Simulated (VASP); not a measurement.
# InGa14O24 (a cell with a defect) in VASP: single point with r2SCAN

Aim: the single point of InGa14O24 (a cell with a defect) with r2SCAN.

Program: VASP 6.6.1. These are calculated values, not measurements. Logs are shortened: lines on timing, memory, paths and dates and some standing lists are left out, and cuts for length are marked.

**1. The cell of the first run**

The cell holds a defect, 39 atoms: a = 5.399 Å, b = 10.798 Å, c = 10.798 Å, α = 55.86°, β = 55.86°, γ = 55.86°.

**2. Single point, r2SCAN**

Contents of POSCAR:

```
InGa14O24
1.0
    2.5289754500      1.4601046700      4.5413080100
   -5.0579508900      2.9202093400      9.0826160100
    0.0000000000     -5.8404185800      9.0826160400
In Ga O
1 14 24
Direct
    0.8595562900      0.4159594200      0.4203058400
    0.1387688800      0.0686535500      0.0741185900
    0.3188019200      0.1848370500      0.1830083800
    0.8544386900      0.4250789400      0.9355334800
    0.6498028300      0.3198582600      0.8247646700
    0.1560452300      0.0664408400      0.5751762900
    0.3676448500      0.1823137100      0.6618548300
    0.8626727300      0.9348387400      0.4225324300
    0.6522844100      0.8271079200      0.3161024600
    0.1637814300      0.5768772000      0.0615715100
    0.3709376400      0.6573968200      0.1865281500
    0.8494645000      0.9295755600      0.9275033500
    0.6396858100      0.8214849300      0.8260563000
    0.1301255600      0.5748600600      0.5772775300
    0.3573065900      0.6774018100      0.6740376500
    0.7426460300      0.2247084000      0.0273248900
    0.4540196300      0.0248160200      0.3706727700
    0.0768665300      0.3859404500      0.1992215900
    0.2574015900      0.2526062300      0.4879123300
    0.9737453300      0.1139518100      0.2644641500
    0.5447276800      0.4902287100      0.1094089200
    0.7670206000      0.1990022800      0.5418445700
    0.4441289700      0.0271508700      0.8735762000
    0.0546743000      0.3736088700      0.7241711300
    0.2532128200      0.2757941900      0.9689327900
    0.9434244800      0.1208649800      0.7878086100
    0.5367407700      0.4746990100      0.6355020400
    0.7501222600      0.7234944200      0.0247465700
    0.4120441700      0.5379398700      0.3861608600
    0.0657509700      0.8680395300      0.2197016100
    0.2524897600      0.7806828500      0.4731513500
    0.9463963500      0.6366736500      0.2662293200
    0.5631839600      0.9715763700      0.1208657000
    0.7466653000      0.7255188500      0.5256730800
    0.4515699500      0.5294647800      0.8666686400
    0.0565114400      0.8708637000      0.7241135200
    0.2448299600      0.7846323600      0.9631009500
    0.9408440900      0.6258974100      0.7762829400
    0.5643248200      0.9603066100      0.6272377700
```

Contents of INCAR.step1:

```
PREC     = Accurate       # precision mode
ENCUT    = 580            # plane-wave cutoff, eV
ISMEAR   = -1             # smearing method
SIGMA    = 0.01           # smearing width, eV
LREAL    = Auto         
LASPH    = True           # aspherical terms in the spheres
NELM     = 120            # most SCF steps
NBANDS   = 194            # bands
NELECT   = 342.0        
GGA      = PE             # functional
ALGO     = Normal         # electronic algorithm
EDIFF    = 1E-5           # SCF threshold, eV
LWAVE    = True           # write WAVECAR
LCHARG   = False          # write CHGCAR
GGA_COMPAT= False
```

Contents of INCAR.step2:

```
PREC     = Accurate       # precision mode
ENCUT    = 580            # plane-wave cutoff, eV
EDIFF    = 1E-6           # SCF threshold, eV
ISMEAR   = -1             # smearing method
SIGMA    = 0.01           # smearing width, eV
LREAL    = Auto         
LASPH    = True           # aspherical terms in the spheres
NELM     = 120            # most SCF steps
ALGO     = Normal         # electronic algorithm
ISIF     = 2              # what is computed and relaxed
LWAVE    = False          # write WAVECAR
LCHARG   = False          # write CHGCAR
METAGGA  = R2SCAN         # meta-GGA
LMIXTAU  = True         
NBANDS   = 194            # bands
NELECT   = 342.0        
ISTART   = 1            
GGA_COMPAT= False
```

Contents of KPOINTS:

```
Automatic mesh
0
Gamma
  1 1 1
  0.25 0.25 0.25
```

Potentials or basis: VASP PAW PBE potentials, release 64 (In_d, Ga_d, O).

Launch:

```sh
> cat potpaw_PBE.64/In_d/POTCAR potpaw_PBE.64/Ga_d/POTCAR potpaw_PBE.64/O/POTCAR > POTCAR
> cp INCAR.step1 INCAR
> mpirun -np 1 vasp_std > vasp.out
> cp INCAR.step2 INCAR
> mpirun -np 1 vasp_std > vasp.out
```

OUTCAR:

```text
PREC = Accurate
   ENCUT = 580
   EDIFF = 1E-6
   ISMEAR = -1
   LREAL = Auto
   LASPH = True
   NELM = 120
   ISIF = 2
   METAGGA = R2SCAN
   NELECT = 342.0
   ISTART = 1

 ion  position               nearest neighbor table
   1  0.860  0.416  0.420-  19 2.08  18 2.12  22 2.14  29 2.14  32 2.14  27 2.17   6 2.96  10 3.04
                            14 3.08   3 3.47
   2  0.139  0.069  0.074-  30 1.94  20 1.96  23 1.96  16 1.97  25 2.14  33 2.15   3 2.87   8 2.91

   3  0.319  0.185  0.183-  18 1.85  20 1.96  17 1.98  16 2.06  25 2.10  33 2.20   2 2.87   1 3.47

   4  0.854  0.425  0.936-  21 1.86  25 1.92  38 1.98  16 2.10  24 2.16  35 2.16   5 2.89  10 2.90
[... 26 lines left out ...]
  26  0.943  0.121  0.788-  12 1.90   5 1.93   7 2.18   6 2.18
  27  0.537  0.475  0.636-   5 1.94  15 2.02  14 2.12   1 2.17
  28  0.750  0.723  0.025-  10 1.99  11 1.99  13 2.06  12 2.10
  29  0.412  0.538  0.386-  14 1.86  11 1.86   1 2.14
  30  0.066  0.868  0.220-   2 1.94  11 2.02   9 2.06   8 2.17
  31  0.252  0.781  0.473-   8 1.96   9 1.98  15 2.06  14 2.16
  32  0.946  0.637  0.266-   9 1.91  11 2.05  10 2.13   1 2.14
  33  0.563  0.972  0.121-  12 1.90   9 1.93   2 2.15   3 2.20
  34  0.747  0.726  0.526-  14 1.93  15 1.94   9 2.11   8 2.17
  35  0.452  0.529  0.867-  15 1.92  10 1.94   5 2.09   4 2.16
  36  0.057  0.871  0.724-  15 1.94   6 1.96  13 2.11  12 2.12
  37  0.245  0.785  0.963-  13 1.91  12 1.91  10 2.06  11 2.29
  38  0.941  0.626  0.776-  13 1.96   4 1.98  14 2.05  15 2.12
  39  0.564  0.960  0.627-  13 1.92   8 1.94   6 2.08   7 2.17

  LATTYP: Found a base centered monoclinic cell.
 ALAT       =    14.7964817495
 B/A-ratio  =     0.6836693984
 C/A-ratio  =     0.3648959286
 COS(beta)  =    -0.0893299994

  Lattice vectors:

 A1 = (   7.5869263400,  -1.4601046700,  -4.5413080000)
 A2 = (   2.5289754500,   7.3005232500,  -4.5413080300)
 A3 = (   2.5289754500,   1.4601046700,   4.5413080100)

Analysis of symmetry for initial positions (statically):
=====================================================================
 Subroutine PRICEL returns:
 Original cell was already a primitive cell.

 Routine SETGRP: Setting up the symmetry group for a
 base centered monoclinic supercell.

 Subroutine GETGRP returns: Found  1 space group operations
 (whereof  1 operations were pure point group operations)
 out of a pool of  4 trial point group operations.

The static configuration has the point symmetry C_1 .

Analysis of symmetry for dynamics (positions and initial velocities):
=====================================================================
 Subroutine PRICEL returns:
 Original cell was already a primitive cell.

 Routine SETGRP: Setting up the symmetry group for a
 base centered monoclinic supercell.

 Subroutine GETGRP returns: Found  1 space group operations
 (whereof  1 operations were pure point group operations)
 out of a pool of  4 trial point group operations.

The dynamic configuration has the point symmetry C_1 .

 Subroutine INISYM returns: Found  1 space group operations
 (whereof  1 operations are pure point group operations),
 and found     1 'primitive' translations

----------------------------------------------------------------------------------------

                                     Primitive cell

  volume of cell :     402.4582

  direct lattice vectors                    reciprocal lattice vectors
     2.528975450  1.460104670  4.541308010     0.197708523  0.114147069  0.073400291
    -5.057950890  2.920209340  9.082616010    -0.098854261  0.057073535  0.036700146
     0.000000000 -5.840418580  9.082616040    -0.000000000 -0.114147069  0.036700146

  length of vectors
     5.399175948 10.798351883 10.798351880     0.239803703  0.119901852  0.119901852

  position of ions in fractional coordinates (direct lattice)
     0.859556290  0.415959420  0.420305840
     0.138768880  0.068653550  0.074118590
     0.318801920  0.184837050  0.183008380
     0.854438690  0.425078940  0.935533480
     0.649802830  0.319858260  0.824764670
     0.156045230  0.066440840  0.575176290
[... 31 lines left out ...]
     0.940844090  0.625897410  0.776282940
     0.564324820  0.960306610  0.627237770

  ion indices of the primitive-cell ions
   primitive index   ion index
                 1           1
                 2           2
                 3           3
                 4           4
                 5           5
                 6           6
[... 31 lines left out ...]
                38          38
                39          39

----------------------------------------------------------------------------------------

 KPOINTS: Automatic mesh

Automatic generation of k-mesh.
 Grid dimensions read from file:
 generate k-points for:    1    1    1

 Generating k-lattice:

  Cartesian coordinates                     Fractional coordinates (reciprocal lattice)
     0.197708523  0.114147069  0.073400291     1.000000000  0.000000000  0.000000000
    -0.098854261  0.057073535  0.036700146     0.000000000  1.000000000  0.000000000
    -0.000000000 -0.114147069  0.036700146     0.000000000  0.000000000  1.000000000

  Length of vectors
     0.239803703  0.119901852  0.119901852

  Shift w.r.t. Gamma in fractional coordinates (k-lattice)
     0.250000000  0.250000000  0.250000000

 Subroutine IBZKPT returns following result:
 ===========================================

 Found      1 irreducible k-points:

 Following reciprocal coordinates:
            Coordinates               Weight
  0.250000  0.250000  0.250000      2.000000
   k-points           NKPTS =      1   k-points in BZ     NKDIM =      1   number of bands    NBANDS=    194
   number of dos      NEDOS =    301   number of ions     NIONS =     39
   total plane-waves  NPLWV = 340200
   dimension x,y,z NGX =    42 NGY =   90 NGZ =   90
   dimension x,y,z NGXF=    84 NGYF=  180 NGZF=  180
   ions per type =               1  14  24
   NGX,Y,Z   is equivalent  to a cutoff of  12.93, 13.86, 13.86 a.u.
   NGXF,Y,Z  is equivalent  to a cutoff of  25.86, 27.71, 27.71 a.u.
 SYSTEM =  unknown system
   PREC   = accura    normal or accurate (medium, high low for compatibility)
   ISTART =      1    job   : 0-new  1-cont  2-samecut
   ICHARG =      0    charge: 1-file 2-atom 10-const
   ISPIN  =      1    spin polarized calculation?
   LNONCOLLINEAR =      F non collinear calculations
   LSORBIT =      F    spin-orbit coupling
   LASPH  =      T    aspherical Exc in radial PAW
   ENCUT  =  580.0 eV  42.63 Ry    6.53 a.u.  10.60 21.20 21.20*2*pi/ulx,y,z
   NELM   =    120;   NELMIN=  2; NELMDL=  0     # of ELM steps
   EDIFF  = 0.1E-05   stopping-criterion for ELM
   LREAL  =      T    real-space projection
   EDIFFG = 0.1E-04   stopping-criterion for IOM
   NSW    =      0    number of steps for IOM
   IBRION =     -1    ionic relax: 0-MD 1-quasi-New 2-CG
   NFREE  =      0    steps in history (QN), initial steepest desc. (CG)
   ISIF   =      2    stress and relaxation
   ISYM   =      2    0-nonsym 1-usesym 2-fastsym
   POTIM  = 0.5000    time-step for ionic-motion
   TEBEG  =    0.0;   TEEND  =   0.0 temperature during run
   PSTRESS=    0.0 pullay stress
   NELECT =     342.0000    total number of electrons
   NUPDOWN=      -1.0000    fix difference up-down
   EMIN   =  10.00;   EMAX   =-10.00  energy-range for DOS
   EFERMI =   0.00;   METHOD = LEGACY
   ISMEAR =    -1;   SIGMA  =   0.01  broadening in eV -4-tet -1-fermi 0-gaus
   EFERMI_NEDOS =   21; number of points for ismear=-14 and -15
   IALGO  =     38    algorithm
   IMIX   =      4    mixing-type and parameters
     AMIX     =   0.40;   BMIX     =  1.00
     AMIX_MAG =   1.60;   BMIX_MAG =  1.00
  volume/ion in A,a.u.               =      10.32        69.64
  Fermi-wavevector in a.u.,A,eV,Ry     =   1.550636  2.930278 32.714838  2.404473
  Thomas-Fermi vector in A             =   2.655271
   LORBIT       =      0    0 simple, 1 ext, 2 COOP (PROOUT), +10 PAW based schemes
   METAGGA = R2SCAN    functional components
   LHFCALC =     F    Hartree Fock is set to
   AEXX    =    0.0000 exact exchange contribution
   IVDW    =     0    specifies the selected vdW correction
   LEPSILON=     F    determine dielectric tensor
   LRPA    =     F    only Hartree local field effects (RPA)
 non-spin polarized calculation
  energy-cutoff  :      580.00
  volume of cell :      402.46
 maximum number of plane-waves:     12757
 NGX is ok and might be reduce to    42
   NGX = 21   NGY = 43   NGZ = 43

 number of electron     342.0000009 magnetization

 Free energy of the ion-electron system (eV)
  ---------------------------------------------------
  ext. energy  EPLUGINS =         0.00000000
  ---------------------------------------------------
  free energy    TOTEN  =      -386.14861567 eV

  energy without entropy =     -386.14861567  energy(sigma->0) =     -386.14861567

 E-fermi :   4.3223     XC(G=0): -12.7253

 val. band max:        4.0772845049   @ k =   0.2500   0.2500   0.2500
 cond. band min:       7.8604819707   @ k =   0.2500   0.2500   0.2500
 fundamental gap:      3.7831974658
 Fermi energy:         4.3222725599

 k-point     1 :       0.2500    0.2500    0.2500
  band No.  band energies     occupation
      1     -16.0484      2.00000
      2     -15.3405      2.00000
      3     -15.3025      2.00000
      4     -15.2575      2.00000
      5     -15.1255      2.00000
      6     -15.0794      2.00000
[... 175 lines left out ...]
    182      11.1714      0.00000
    183      11.2534      0.00000
 [bands above 183 left out]

------------------------ aborting loop because EDIFF is reached ----------------------------------------

  FORCE on cell =-STRESS in cart. coord.  units (eV):
  Direction    XX          YY          ZZ          XY          YZ          ZX
  --------------------------------------------------------------------------------------
  -------------------------------------------------------------------------------------
  Total       24.8216940     26.6697693     27.8826090     -1.0456998     -0.9550170     -0.7329610
  in kB       98.8146194    106.1717664    111.0000548     -4.1629081     -3.8019019     -2.9179016
  external PRESSURE =     105.3288135 kB  Pullay stress =       0.0000000 kB

 VOLUME and BASIS-vectors are now :
 -----------------------------------------------------------------------------
  energy-cutoff  :      580.00
  volume of cell :      402.46
      direct lattice vectors                 reciprocal lattice vectors
     2.528975450  1.460104670  4.541308010     0.197708523  0.114147069  0.073400291
    -5.057950890  2.920209340  9.082616010    -0.098854261  0.057073535  0.036700146
     0.000000000 -5.840418580  9.082616040    -0.000000000 -0.114147069  0.036700146

 POSITION                                       TOTAL-FORCE (eV/Angst)
 -----------------------------------------------------------------------------------
      0.06989      0.01497     11.49899         0.036288      0.027965     -0.082795
      0.00370     -0.02978      1.92694        -0.053262     -0.028206      0.112900
     -0.12865     -0.06360      4.78878        -0.050591     -0.011783     -0.085479
      0.01083     -2.97502     16.23819         0.004658     -0.044955     -0.041433
      0.02551     -2.93414     13.34713        -0.019662     -0.038106      0.078280
      0.05858     -2.93741      6.53621         0.000207      0.080278      0.047778
[... 31 lines left out ...]
     -0.78639     -1.33233     17.00813         0.019316      0.019542     -0.008069
     -3.43002     -0.03506     16.98183         0.004417     -0.030249     -0.022533
 -----------------------------------------------------------------------------------
    total drift:                               -0.013851     -0.028948     -0.057574

  FREE ENERGIE OF THE ION-ELECTRON SYSTEM (eV)
  ---------------------------------------------------
  free  energy   TOTEN  =      -386.1486156685 eV

  energy  without entropy=     -386.1486156685  energy(sigma->0) =     -386.14861567
```

Wall time 31 min (1 thread of Oxide Virtual Turin-like, shared host); peak memory 0.81 GiB.

Results:

- Free energy: -386.1486 eV
- Largest force: 0.294 eV/Å

Forces on the atoms (eV/Å):
```
In   0.036  0.028 -0.083
Ga  -0.053 -0.028  0.113
Ga  -0.051 -0.012 -0.085
Ga   0.005 -0.045 -0.041
Ga  -0.020 -0.038  0.078
Ga   0.000  0.080  0.048
Ga   0.007  0.047 -0.088
Ga  -0.036  0.012 -0.043
Ga  -0.007  0.012  0.077
Ga   0.024 -0.050  0.071
Ga   0.033 -0.041 -0.097
Ga   0.008 -0.006 -0.046
Ga  -0.017  0.021  0.056
Ga   0.022 -0.011  0.060
Ga   0.018 -0.002 -0.093
O    0.011  0.049 -0.028
O    0.044 -0.027 -0.027
O    0.072  0.096  0.112
O   -0.068 -0.283 -0.041
O    0.278  0.054 -0.063
O   -0.179  0.203 -0.072
O    0.045 -0.133  0.123
O    0.032 -0.020  0.005
O   -0.039  0.005 -0.016
O    0.002  0.034  0.009
O    0.003  0.000 -0.025
O   -0.047 -0.038  0.050
O   -0.020  0.047 -0.009
O   -0.128  0.031  0.102
O   -0.015  0.006 -0.014
O    0.005 -0.033  0.012
O   -0.020  0.048  0.050
O    0.040  0.006 -0.021
O    0.015 -0.018  0.001
O   -0.024  0.006 -0.001
O   -0.006 -0.005  0.005
O    0.003  0.017 -0.050
O    0.019  0.020 -0.008
O    0.004 -0.030 -0.023
```

Caveat: the k points lie up to 1.17 Å⁻¹ apart, too coarse for converged energies, forces and pressures; the cell carries a net charge on a neutralising background, which shifts energy and pressure; the cell is charged against a uniform background, so pressure and absolute levels hang on convention; the PAW data sets were made with another functional, which shifts forces and pressure a little; spin-orbit coupling is left out, which moves the levels of the heavy elements.
